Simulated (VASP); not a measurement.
Set up this calculation in VASP 6.6.1, as the native input.

```
Task                   : single point
Functional             : PBE
Potentials or basis    : VASP PAW PBE potentials, release 64 (Ta_pv, Mo_sv, C)
Cutoff                 : 600 eV
k mesh                 : 6 × 6 × 6
Occupations            : gaussian, width 0.1 eV
Spin                   : collinear spin
Starting moments       : [0.0, 1.0, 1.0, 0.0, 0.0, 0.0] μB
Dipole correction      : no
Further INCAR settings : ALGO = Normal; EDIFF = 1e-06; NBANDS = 38
```

The structure of TaMo2C3 lies in POSCAR:

```
TaMo2C3
1.0
    5.1172078172      0.0000000000      0.0000000000
   -2.5586039086      4.4316319662      0.0000000000
    0.0000000000      0.0000000000      2.8541649750
Ta Mo C
1 2 3
Direct
    0.0000000000      0.0000000000      0.0000000000
    0.6666666667      0.3333333333      0.0000000000
    0.3333333333      0.6666666667      0.0000000000
    0.3395666670      0.0000000000      0.5000000000
    0.6604333330      0.6604333330      0.5000000000
    0.0000000000      0.3395666670      0.5000000000
```

These files were run (other wordings do the same):

INCAR

```
SYSTEM = TaMo2C3
ALGO = Normal
EDIFF = 1E-6
ENCUT = 600
GGA = PE
GGA_COMPAT = .FALSE.
ISIF = 2
ISMEAR = 0
ISPIN = 2
LASPH = .TRUE.
LCHARG = .FALSE.
LMAXMIX = 4
LORBIT = 11
LREAL = .FALSE.
LWAVE = .FALSE.
MAGMOM = 0 1 1 0 0 0
NBANDS = 38
NELM = 200
PREC = Accurate
SIGMA = 0.1
```

KPOINTS

```
k-points
0
G
  6 6 6
  0 0 0
```

Potentials or basis: VASP PAW PBE potentials, release 64 (Ta_pv, Mo_sv, C).

Launch:

```sh
$ cat potpaw_PBE.64/Ta_pv/POTCAR potpaw_PBE.64/Mo_sv/POTCAR potpaw_PBE.64/C/POTCAR > POTCAR
$ mpirun -np 1 vasp_std > vasp.out
```

It gave:

```
Pressure                                              : 0.2 GPa
Largest force                                         : 0.036 eV/Å
Net moment                                            : 0.00 μB per cell
Valence electrons inside the program's atomic spheres : Ta 9.04; Mo 12.54; C 2.39
```

Caveat: the k points lie up to 0.37 Å⁻¹ apart.

It took 4.3 min on 1 thread of Oxide Virtual Turin-like Processor, on a shared host, peak memory 0.28 GiB.
